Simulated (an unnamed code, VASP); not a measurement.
# Two plane-wave programs on BaSi2C2

The input INCAR:

```
SYSTEM = BaSi2C2
  PREC = Accurate
  ENCUT = 520
  EDIFF = 1E-6
  ISMEAR = 0
  SIGMA = 0.1
  LREAL = .False.
  LASPH = .True.
  NELM = 150
  ALGO = Normal
  ISIF = 2
  LWAVE = .False.
  LCHARG = .True.
  ISPIN = 2
  MAGMOM = 0 0 0 1 1
  LORBIT = 11
  GGA = PE
  LELF = .True.
  LVHAR = .True.
  NBANDS = 25
```

File KPOINTS:

```
regular mesh
0
Gamma
  4 4 4
  0 0 0
```

The input POSCAR:

```
BaSi2C2
1.0
    3.1002591696     -4.4819235529      0.0000000000
    3.1002591696      4.4819235529      0.0000000000
    0.0000000000      0.0000000000      4.1011155638
Ba Si C
1 2 2
Direct
    0.0000000000      0.0000000000      0.5000000000
    0.6265519337      0.3734480663      0.5000000000
    0.3734480663      0.6265519337      0.5000000000
    0.6084119181      0.6084119181      0.0000000000
    0.3915880819      0.3915880819      0.0000000000
```

Input for the unnamed code:

```yaml
crystal:
  lattice:
    - [3.1002591696, -4.4819235529, 0.0]
    - [3.1002591696, 4.4819235529, 0.0]
    - [0.0, 0.0, 4.1011155638]
  atoms:
    - { symbol: Ba, position: [0.0, 0.0, 0.5] }
    - { symbol: Si, position: [0.6265519337, 0.3734480663, 0.5] }
    - { symbol: Si, position: [0.3734480663, 0.6265519337, 0.5] }
    - { symbol: C, position: [0.6084119181, 0.6084119181, 0.0], spin: 1.0 }
    - { symbol: C, position: [0.3915880819, 0.3915880819, 0.0], spin: 1.0 }
basis:
  ecutwfc: 420
kpoints:
  mp_grid: { grid: [4, 4, 4] }
hamiltonian:
  xc: pbe
scf:
  occupations: { method: gaussian, width: 0.1 }
  lower_state_search: "off"
output:
  forces: true
  stress: true
  eigenvalues: true
  populations: true
magnetization:
  spin_polarized: true
```

Alike in both runs: task single point; functional PBE; k mesh 4 × 4 × 4; occupations gaussian, width 0.1 eV; collinear spin.

|  | VASP | unnamed code |
| --- | --- | --- |
| version | VASP 6.6.1 | unnamed code |
| potentials or method | VASP PAW PBE potentials, release 64 (Ba_sv, Si, C) | scalar-relativistic, plane waves, PAW |
| plane-wave cutoff (eV) | 520 | 420 |
| valence electrons in the cell | 26 | 26 |

The unnamed code gave:

```
gap on the k mesh at the Fermi level (eV)                     : none
pressure (GPa)                                                : 0.0
traceless stress, the component that is largest in VASP (GPa) : -0.13
rms of the force components (eV/Å)                            : 0.016
net moment per atom (μB)                                      : 0.00
```

Question: Which values does VASP return?

Answer: gap on the k mesh at the Fermi level (eV): none; pressure (GPa): 0.5; traceless stress, the component that is largest in VASP (GPa): 0.26; rms of the force components (eV/Å): 0.025; net moment per atom (μB): 0.00.

Atom by atom the forces differ by 0.030 eV/Å (rms over components). A gap of «none» marks a metal or a gap that the smearing closes. The unnamed code's warnings: seeded moment not kept.

The k mesh is coarse, so the values compare programs but aren't converged. Spin-orbit coupling is off throughout.

How long it took:

|  | unnamed code | VASP |
| --- | --- | --- |
| wall time | 23 s | not given |
| run on | 1 thread | 1 core |
| processor | Arm Neoverse N1 | virtual AMD Turin |
| launch command | `dft run input.yaml --threads 1 --pin off --max-ram 2560MiB --backend cpu --events-out ev --progress --plain --runs-dir out` | `mpirun -np 1 vasp_std > vasp.out` |

Each time is that of a single run on a shared host, so it is rough. A time includes anything else that the run computed. The unnamed code was a development build.
